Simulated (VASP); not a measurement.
# Mg9O8 (a cell with a defect) in VASP: further runs

The runs below take Mg9O8 (a cell with a defect) through single point, with PBE.

Program: VASP 6.6.1. These are calculated values, not measurements. Logs are shortened: lines on timing, memory, paths and dates and some standing lists are left out, and cuts for length are marked.

**1. The cell of the first run**

The cell holds a defect, 17 atoms: a = 5.678 Å, b = 5.678 Å, c = 5.678 Å, α = 60.00°, β = 60.00°, γ = 60.00°.

**2. Single point, PBE**

File INCAR:

```
  PREC = Accurate
  ENCUT = 520
  EDIFF = 1E-6
  ISMEAR = 0
  SIGMA = 0.02
  LREAL = False
  LASPH = True
  NELM = 120
  ALGO = Normal
  ISIF = 2
  LWAVE = False
  LCHARG = False
  GGA = PE
  NBANDS = 47
  GGA_COMPAT = False
```

File KPOINTS:

```
regular mesh
0
Gamma
  3 3 3
```

File POSCAR:

```
Mg9O8
1.0
    0.0000000000      4.0150000000      4.0150000000
    4.0150000000      0.0000000000      4.0150000000
    4.0150000000      4.0150000000      0.0000000000
Mg O
9 8
Direct
   -0.0216250311      0.0647679950     -0.0204095890
   -0.0013544209      0.0009210461      0.5012366127
   -0.0217655044      0.4789136986     -0.0206539228
   -0.0216783313      0.4790569116      0.5653859278
    0.5003886675      0.0009772105     -0.0007079701
    0.5003372354      0.0009424658      0.5012296389
    0.5643357410      0.4790012453     -0.0205242839
    0.5003347447      0.4991666252      0.5012767123
    1.1248412204      0.6251550436      1.1258586550
    0.2542009963      0.2381312578      0.2546044832
    0.2786337484      0.2408947696      0.7412504359
    0.2539790785      0.7543775841      0.2546348692
    0.2540357410      0.7544706102      0.7387346202
    0.7402156912      0.2408615193      0.2799312578
    0.7403042341      0.2408840598      0.7413505604
    0.7377891656      0.7545413450      0.2546414695
    0.7402566625      0.7794170610      0.7412110834
```

Potentials or basis: VASP PAW PBE potentials, release 64 (Mg, O).

The run is started by

```sh
> cat potpaw_PBE.64/Mg/POTCAR potpaw_PBE.64/O/POTCAR > POTCAR
> mpirun -np 1 vasp_std > vasp.out
```

OUTCAR:

```text
PREC = Accurate
   ENCUT = 520
   EDIFF = 1E-6
   ISMEAR = 0
   LREAL = False
   LASPH = True
   NELM = 120
   ISIF = 2
   GGA = PE

 ion  position               nearest neighbor table
   1  0.978  0.065  0.980-  15 1.94  11 1.94  14 1.95   9 2.04  12 2.22  16 2.22  13 2.22   3 2.35
                             7 2.35   4 2.35   6 2.85   2 2.85   5 2.85   5 2.85   2 2.86   6 2.86
   2  0.999  0.001  0.501-  14 1.93  17 1.93  15 1.93  10 1.98  13 1.98  12 1.98   5 2.83   8 2.83
                             6 2.83   6 2.85   8 2.85   5 2.85   1 2.85   4 2.85   3 2.85   4 2.85
   3  0.978  0.479  0.979-  11 1.94  14 1.94  17 1.94   9 2.04  16 2.22  10 2.22  13 2.22   7 2.35
                             4 2.35   1 2.35   8 2.85   2 2.85   5 2.85   5 2.85   2 2.85   8 2.86
   4  0.978  0.479  0.565-  15 1.94  11 1.94  17 1.94   9 2.04  12 2.22  16 2.22  10 2.22   3 2.35
                             7 2.35   1 2.35   6 2.85   2 2.85   8 2.85   8 2.85   2 2.85   6 2.85
   5  0.500  0.001  0.999-  17 1.93  11 1.93  15 1.93  10 1.98  16 1.98  12 1.98   8 2.83   6 2.83
                             2 2.83   2 2.85   6 2.85   8 2.85   7 2.85   1 2.85   3 2.85   1 2.85
   6  0.500  0.001  0.501-  14 1.93  17 1.93  11 1.93  10 1.98  13 1.98  16 1.98   5 2.83   8 2.83
                             2 2.83   2 2.85   8 2.85   5 2.85   1 2.85   7 2.85   4 2.85   4 2.85
   7  0.564  0.479  0.979-  15 1.94  17 1.94  14 1.94   9 2.04  12 2.22  10 2.22  13 2.22   3 2.35
                             4 2.35   1 2.35   8 2.85   6 2.85   5 2.85   5 2.85   6 2.86   8 2.86
   8  0.500  0.499  0.501-  14 1.93  11 1.93  15 1.93  13 1.98  16 1.98  12 1.98   5 2.83   6 2.83
                             2 2.83   2 2.85   6 2.85   5 2.85   7 2.85   3 2.85   4 2.85   4 2.85
   9  0.125  0.625  0.126-  10 1.79  16 1.79  13 1.79  12 1.79   3 2.04   7 2.04   4 2.04   1 2.04
                             2 3.33   5 3.33   8 3.33   6 3.33   8 3.33   2 3.33   5 3.33   6 3.33
  10  0.254  0.238  0.255-   9 1.79   5 1.98   6 1.98   2 1.98   7 2.22   3 2.22   4 2.22
  11  0.279  0.241  0.741-   5 1.93   8 1.93   6 1.93   3 1.94   4 1.94   1 1.94
  12  0.254  0.754  0.255-   9 1.79   8 1.98   5 1.98   2 1.98   7 2.22   1 2.22   4 2.22
  13  0.254  0.754  0.739-   9 1.79   8 1.98   6 1.98   2 1.98   7 2.22   1 2.22   3 2.22
  14  0.740  0.241  0.280-   8 1.93   2 1.93   6 1.93   3 1.94   7 1.94   1 1.95
  15  0.740  0.241  0.741-   5 1.93   8 1.93   2 1.93   4 1.94   7 1.94   1 1.94
  16  0.738  0.755  0.255-   9 1.79   5 1.98   8 1.98   6 1.98   1 2.22   3 2.22   4 2.22
  17  0.740  0.779  0.741-   5 1.93   2 1.93   6 1.93   3 1.94   4 1.94   7 1.94

  LATTYP: Found a face centered cubic cell.
 ALAT       =     8.0300000000

  Lattice vectors:

 A1 = (   0.0000000000,   4.0150000000,   4.0150000000)
 A2 = (   4.0150000000,   0.0000000000,   4.0150000000)
 A3 = (   4.0150000000,   4.0150000000,   0.0000000000)

Analysis of symmetry for initial positions (statically):
=====================================================================
 Subroutine PRICEL returns:
 Original cell was already a primitive cell.

 Routine SETGRP: Setting up the symmetry group for a
 face centered cubic supercell.

 Subroutine GETGRP returns: Found  1 space group operations
 (whereof  1 operations were pure point group operations)
 out of a pool of 48 trial point group operations.

The static configuration has the point symmetry C_1 .

Analysis of symmetry for dynamics (positions and initial velocities):
=====================================================================
 Subroutine PRICEL returns:
 Original cell was already a primitive cell.

 Routine SETGRP: Setting up the symmetry group for a
 face centered cubic supercell.

 Subroutine GETGRP returns: Found  1 space group operations
 (whereof  1 operations were pure point group operations)
 out of a pool of 48 trial point group operations.

The dynamic configuration has the point symmetry C_1 .

 Subroutine INISYM returns: Found  1 space group operations
 (whereof  1 operations are pure point group operations),
 and found     1 'primitive' translations

----------------------------------------------------------------------------------------

                                     Primitive cell

  volume of cell :     129.4454

  direct lattice vectors                    reciprocal lattice vectors
     0.000000000  4.015000000  4.015000000    -0.124533001  0.124533001  0.124533001
     4.015000000  0.000000000  4.015000000     0.124533001 -0.124533001  0.124533001
     4.015000000  4.015000000  0.000000000     0.124533001  0.124533001 -0.124533001

  length of vectors
     5.678067453  5.678067453  5.678067453     0.215697485  0.215697485  0.215697485

[... 55 lines left out ...]
     0.071899162  0.071899162  0.071899162

  Shift w.r.t. Gamma in fractional coordinates (k-lattice)
     0.000000000  0.000000000  0.000000000

 Subroutine IBZKPT returns following result:
 ===========================================

 Found     14 irreducible k-points:

 Following reciprocal coordinates:
            Coordinates               Weight
  0.000000  0.000000  0.000000      1.000000
  0.333333  0.000000  0.000000      2.000000
  0.000000  0.333333  0.000000      2.000000
  0.000000  0.000000  0.333333      2.000000
  0.333333  0.333333  0.333333      2.000000
  0.333333  0.333333  0.000000      2.000000
  0.000000  0.333333  0.333333      2.000000
  0.333333  0.000000  0.333333      2.000000
 -0.333333  0.333333  0.000000      2.000000
  0.000000 -0.333333  0.333333      2.000000
  0.333333  0.000000 -0.333333      2.000000
  0.333333  0.333333 -0.333333      2.000000
 -0.333333  0.333333 -0.333333      2.000000
  0.333333 -0.333333 -0.333333      2.000000
   k-points           NKPTS =     14   k-points in BZ     NKDIM =     14   number of bands    NBANDS=     47
   number of dos      NEDOS =    301   number of ions     NIONS =     17
   total plane-waves  NPLWV =  74088
   dimension x,y,z NGX =    42 NGY =   42 NGZ =   42
   dimension x,y,z NGXF=    84 NGYF=   84 NGZF=   84
   ions per type =               9   8
   NGX,Y,Z   is equivalent  to a cutoff of  12.30, 12.30, 12.30 a.u.
   NGXF,Y,Z  is equivalent  to a cutoff of  24.59, 24.59, 24.59 a.u.
 SYSTEM =  unknown system
   PREC   = accura    normal or accurate (medium, high low for compatibility)
   ISTART =      0    job   : 0-new  1-cont  2-samecut
   ICHARG =      2    charge: 1-file 2-atom 10-const
   ISPIN  =      1    spin polarized calculation?
   LNONCOLLINEAR =      F non collinear calculations
   LSORBIT =      F    spin-orbit coupling
   LASPH  =      T    aspherical Exc in radial PAW
   ENCUT  =  520.0 eV  38.22 Ry    6.18 a.u.  10.56 10.56 10.56*2*pi/ulx,y,z
   NELM   =    120;   NELMIN=  2; NELMDL= -5     # of ELM steps
   EDIFF  = 0.1E-05   stopping-criterion for ELM
   LREAL  =      F    real-space projection
   EDIFFG = 0.1E-04   stopping-criterion for IOM
   NSW    =      0    number of steps for IOM
   IBRION =     -1    ionic relax: 0-MD 1-quasi-New 2-CG
   NFREE  =      0    steps in history (QN), initial steepest desc. (CG)
   ISIF   =      2    stress and relaxation
   ISYM   =      2    0-nonsym 1-usesym 2-fastsym
   POTIM  = 0.5000    time-step for ionic-motion
   TEBEG  =    0.0;   TEEND  =   0.0 temperature during run
   PSTRESS=    0.0 pullay stress
   NELECT =      66.0000    total number of electrons
   NUPDOWN=      -1.0000    fix difference up-down
   EMIN   =  10.00;   EMAX   =-10.00  energy-range for DOS
   EFERMI =   0.00;   METHOD = LEGACY
   ISMEAR =     0;   SIGMA  =   0.02  broadening in eV -4-tet -1-fermi 0-gaus
   EFERMI_NEDOS =   21; number of points for ismear=-14 and -15
   IALGO  =     38    algorithm
   IMIX   =      4    mixing-type and parameters
     AMIX     =   0.40;   BMIX     =  1.00
     AMIX_MAG =   1.60;   BMIX_MAG =  1.00
  volume/ion in A,a.u.               =       7.61        51.38
  Fermi-wavevector in a.u.,A,eV,Ry     =   1.307858  2.471493 23.272664  1.710493
  Thomas-Fermi vector in A             =   2.438564
   LORBIT       =      0    0 simple, 1 ext, 2 COOP (PROOUT), +10 PAW based schemes
   GGA     = PE    functional components
   LHFCALC =     F    Hartree Fock is set to
   AEXX    =    0.0000 exact exchange contribution
   IVDW    =     0    specifies the selected vdW correction
   LEPSILON=     F    determine dielectric tensor
   LRPA    =     F    only Hartree local field effects (RPA)
 non-spin polarized calculation
 Gauss-broadening in eV      SIGMA  =   0.02
  energy-cutoff  :      520.00
  volume of cell :      129.45
 maximum number of plane-waves:      3498
 NGX is ok and might be reduce to    42

 number of electron      65.9999996 magnetization

 Free energy of the ion-electron system (eV)
  ---------------------------------------------------
  ext. energy  EPLUGINS =         0.00000000
  ---------------------------------------------------
  free energy    TOTEN  =       -73.70989506 eV

  energy without entropy =      -73.70590260  energy(sigma->0) =      -73.70789883

 E-fermi :  12.8915     XC(G=0): -12.1548

 val. band max:       12.7834185812   @ k =   0.0000   0.3333   0.0000
 cond. band min:      12.9001963981   @ k =  -0.3333   0.3333   0.0000
 fundamental gap:      0.1167778169
 Fermi energy:        12.8914599582

 k-point     1 :       0.0000    0.0000    0.0000
  band No.  band energies     occupation
      1     -13.3054      2.00000
      2     -11.6997      2.00000
      3     -11.6983      2.00000
      4     -11.6974      2.00000
      5     -11.5676      2.00000
      6     -11.0874      2.00000
[... 661 lines left out ...]
     44      16.7062      0.00000
     45      17.1352      0.00000
 [bands above 45 left out]

------------------------ aborting loop because EDIFF is reached ----------------------------------------

  FORCE on cell =-STRESS in cart. coord.  units (eV):
  Direction    XX          YY          ZZ          XY          YZ          ZX
  --------------------------------------------------------------------------------------
  -------------------------------------------------------------------------------------
  Total       73.5581402     73.5452999     73.5427153      0.0147127      0.0296951      0.0062726
  in kB      910.4470189    910.2880911    910.2561015      0.1821031      0.3675430      0.0776370
  external PRESSURE =     910.3304039 kB  Pullay stress =       0.0000000 kB

 VOLUME and BASIS-vectors are now :
 -----------------------------------------------------------------------------
  energy-cutoff  :      520.00
  volume of cell :      129.45
      direct lattice vectors                 reciprocal lattice vectors
     0.000000000  4.015000000  4.015000000    -0.124533001  0.124533001  0.124533001
     4.015000000  0.000000000  4.015000000     0.124533001 -0.124533001  0.124533001
     4.015000000  4.015000000  0.000000000     0.124533001  0.124533001 -0.124533001

 POSITION                                       TOTAL-FORCE (eV/Angst)
 -----------------------------------------------------------------------------------
      4.19310      7.86123      4.18822        -0.019001      0.013453     -0.014113
      2.01616      6.02203      4.01326         0.012787     -0.004239     -0.010341
      5.85491      7.85969      5.85045         0.019777      0.022349      0.023797
      4.19344      6.19799      5.85137        -0.017205     -0.013117      0.011421
      4.01608      6.02122      2.01298        -0.006552     -0.006696      0.006164
      2.01622      4.02129      2.01264         0.010448      0.010621      0.007834
[... 9 lines left out ...]
      4.05187      3.98461      5.99171         0.055268     -0.044034     -0.044493
      6.10532      5.94809      6.10149        -0.030646      0.018685     -0.022213
 -----------------------------------------------------------------------------------
    total drift:                                0.000043      0.000021     -0.000018

  FREE ENERGIE OF THE ION-ELECTRON SYSTEM (eV)
  ---------------------------------------------------
  free  energy   TOTEN  =       -73.7098950599 eV

  energy  without entropy=      -73.7059026018  energy(sigma->0) =      -73.70789883
```

Run time: 2.3 min. Hardware: 1 thread of Intel Xeon 8481C, shared host; peak memory 0.27 GiB.

What came out:

- Free energy: -73.7099 eV
- Pressure: 91.0 GPa
- Largest force: 0.086 eV/Å
- Band gap on the k mesh: zero (bands 33 and 34 overlap by 0.56 eV)

Forces on the atoms (eV/Å):
```
Mg  -0.019  0.013 -0.014
Mg   0.013 -0.004 -0.010
Mg   0.020  0.022  0.024
Mg  -0.017 -0.013  0.011
Mg  -0.007 -0.007  0.006
Mg   0.010  0.011  0.008
Mg   0.017 -0.021 -0.020
Mg  -0.004  0.014 -0.012
Mg  -0.001 -0.001  0.001
O   -0.037  0.050 -0.046
O    0.014 -0.023 -0.018
O    0.053  0.046  0.050
O   -0.041 -0.046  0.045
O   -0.035 -0.028  0.021
O    0.010  0.013  0.022
O    0.055 -0.044 -0.044
O   -0.031  0.019 -0.022
```

Caveat: the k points lie up to 0.45 Å⁻¹ apart, too coarse for converged energies and pressures of a metal.

**3. Single point, PBE**

File INCAR:

```
SYSTEM = Mg9O8
ALGO     = Normal         ! electronic algorithm
EDIFF    = 1E-6           ! SCF threshold, eV
ENCUT    = 520            ! plane-wave cutoff, eV
GGA      = PE             ! functional
GGA_COMPAT= .FALSE.      
ISIF     = 2              ! what is computed and relaxed
ISMEAR   = 0              ! smearing method
LASPH    = .TRUE.         ! aspherical terms in the spheres
LCHARG   = .FALSE.        ! write CHGCAR
LREAL    = .FALSE.        ! projectors in reciprocal space
LWAVE    = .FALSE.        ! write WAVECAR
NBANDS   = 47             ! bands
NELM     = 120            ! most SCF steps
PREC     = Accurate       ! precision mode
SIGMA    = 0.02           ! smearing width, eV
```

File KPOINTS:

```
k-points
0
G
  3 3 3
  0 0 0
```

File POSCAR:

```
Mg9O8
1.0
    0.0000000000      4.0150000000      4.0150000000
    4.0150000000      0.0000000000      4.0150000000
    4.0150000000      4.0150000000      0.0000000000
Mg O
9 8
Direct
    0.0221093400      0.0210769614      0.0204552927
    0.0223727273      0.0214895392      0.4339278954
    0.0220613948      0.4355000000      0.0205523039
    0.0018745953      0.4992364882      0.4988887920
    0.4364660025      0.0211038605      0.0204652553
    0.5002206725      0.0008899128      0.4988655044
    0.5000054795      0.4989885430      0.0012012453
    0.5002120797      0.4992459527      0.4988940224
    0.8760311333      0.8750084682      0.8730333748
    0.2601747198      0.2591652553      0.2589271482
    0.2602110834      0.2593356164      0.7204160648
    0.2601331258      0.7209226650      0.2590016189
    0.2631547945      0.7451627646      0.7457953923
    0.7219565380      0.2591590286      0.2588997509
    0.7461701121      0.2621330012      0.7457870486
    0.7468804483      0.7459120797      0.2605870486
    0.7461062267      0.7451196762      0.7457410959
```

Potentials or basis: VASP PAW PBE potentials, release 64 (Mg, O).

The run is started by

```sh
> cat potpaw_PBE.64/Mg/POTCAR potpaw_PBE.64/O/POTCAR > POTCAR
> mpirun -np 1 vasp_std > vasp.out
```

Wall time 1.8 min (1 thread of Intel Xeon 8481C, shared host); peak memory 0.28 GiB.

The run converged. Its results:

```yaml
Free_energy: -73.7102 eV
Pressure: 91.0 GPa
Largest_force: 0.065 eV/Å
Band_gap_on_the_k_mesh: zero (bands 33 and 34 overlap by 0.56 eV)
```

Forces on the atoms (eV/Å):
```
Mg  -0.012 -0.012 -0.015
Mg   0.012  0.017 -0.015
Mg   0.011 -0.013  0.014
Mg  -0.008  0.006  0.006
Mg  -0.011  0.016  0.013
Mg   0.009 -0.008  0.007
Mg   0.007  0.004 -0.005
Mg  -0.008 -0.007 -0.006
Mg   0.000 -0.001  0.000
O   -0.016 -0.018 -0.019
O    0.012  0.018 -0.016
O    0.016 -0.020  0.020
O   -0.036  0.034  0.037
O   -0.013  0.017  0.015
O    0.034 -0.038  0.037
O    0.036  0.038 -0.038
O   -0.034 -0.036 -0.034
```

Levels at points of the mesh, in eV from the Fermi level:
```
           k point  band 31  band 32  band 33  band 34  band 35  band 36
(0.00, 0.00, 0.00)    -8.06    -8.06    -2.32    -0.55     0.29     0.29
```

Caveat: the k points lie up to 0.45 Å⁻¹ apart, too coarse for converged energies and pressures of a metal.

The gap in the log of VASP goes by the Fermi energy; the results here count the filled bands.